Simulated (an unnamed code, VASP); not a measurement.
One calculation of SiC, two programs

The input INCAR:

```
  ALGO = Normal
  EDIFF = 1E-6
  ENCUT = 520
  GGA = PE
  ISIF = 2
  ISMEAR = 0
  LASPH = T
  LCHARG = T
  LELF = T
  LREAL = F
  LVHAR = T
  LWAVE = F
  NBANDS = 26
  NELM = 100
  PREC = Accurate
  SIGMA = 0.05
```

File KPOINTS:

```
k-points
0
Gamma
  10 10 3
```

File POSCAR:

```
SiC
1.0
   -3.0917664073      0.0000000000      0.0000000000
    1.5458832036     -2.6775482513      0.0000000000
   -2.3188248055      1.3387741257     10.1480423548
Si C
4 4
Direct
    0.2136507839      0.7863492161      0.9060317656
    0.4636507839      0.5363492161      0.4060317656
    0.2553174505      0.7446825495      0.1560317656
    0.0053174505      0.9946825495      0.6560317656
    0.6196825495      0.3803174505      0.0939682344
    0.3696825495      0.6303174505      0.5939682344
    0.1613492161      0.8386507839      0.3439682344
   -0.0886507839      1.0886507839      0.8439682344
```

Input for the unnamed code:

```yaml
crystal:
  lattice:
    - [-3.0917664073, 0.0, 0.0]
    - [1.5458832036, -2.6775482513, 0.0]
    - [-2.3188248055, 1.3387741257, 10.1480423548]
  atoms:
    - { symbol: Si, position: [0.2136507839, 0.7863492161, 0.9060317656] }
    - { symbol: Si, position: [0.4636507839, 0.5363492161, 0.4060317656] }
    - { symbol: Si, position: [0.2553174505, 0.7446825495, 0.1560317656] }
    - { symbol: Si, position: [0.0053174505, 0.9946825495, 0.6560317656] }
    - { symbol: C, position: [0.6196825495, 0.3803174505, 0.0939682344] }
    - { symbol: C, position: [0.3696825495, 0.6303174505, 0.5939682344] }
    - { symbol: C, position: [0.1613492161, 0.8386507839, 0.3439682344] }
    - { symbol: C, position: [-0.0886507839, 1.0886507839, 0.8439682344] }
basis:
  ecutwfc: 420
kpoints:
  mp_grid: { grid: [10, 10, 3] }
hamiltonian:
  xc: pbe
scf:
  occupations: { method: gaussian, width: 0.05 }
output:
  forces: true
  stress: true
  eigenvalues: true
```

Alike in both runs: task single point; functional PBE; k mesh 10 × 10 × 3; occupations gaussian, width 0.05 eV; no spin polarisation.

```csv
,VASP,unnamed code
version,VASP 6.6.1,unnamed code
potentials or method,"VASP PAW PBE potentials, release 64 (Si, C)","scalar-relativistic, plane waves, PAW"
plane-wave cutoff (eV),520,420
valence electrons in the cell,32,32
```

```tsv
	VASP	unnamed code	unnamed code less VASP
gap on the k mesh at the Fermi level (eV)	0.42	0.42	+0.006
least direct gap on the mesh (eV)	0.92	0.93	+0.007
pressure (GPa)	-1.6	-1.5	+0.03
traceless stress, the component that is largest in VASP (GPa)	5.74	5.77	+0.035
rms of the force components (eV/Å)	0.338	0.339	+0.0017
```

Atom by atom the forces differ by 0.004 eV/Å (rms over components).

How long it took:

|  | unnamed code | VASP |
| --- | --- | --- |
| wall time | 4.2 s | not given |
| run on | 2 threads | 1 core |
| processor | Intel Xeon 6975P-C (Granite Rapids) | Intel Xeon 6975P-C (Granite Rapids) |
| launch command | `dft run input.yaml --threads 2 --pin off --max-ram 5120MiB --backend cpu --events-out ev --progress --plain --runs-dir out` | `mpirun -np 1 vasp_std > vasp.out` |

Each run was timed once on a shared host, so it is rough. A time includes anything else that the run computed. The unnamed code was a development build.
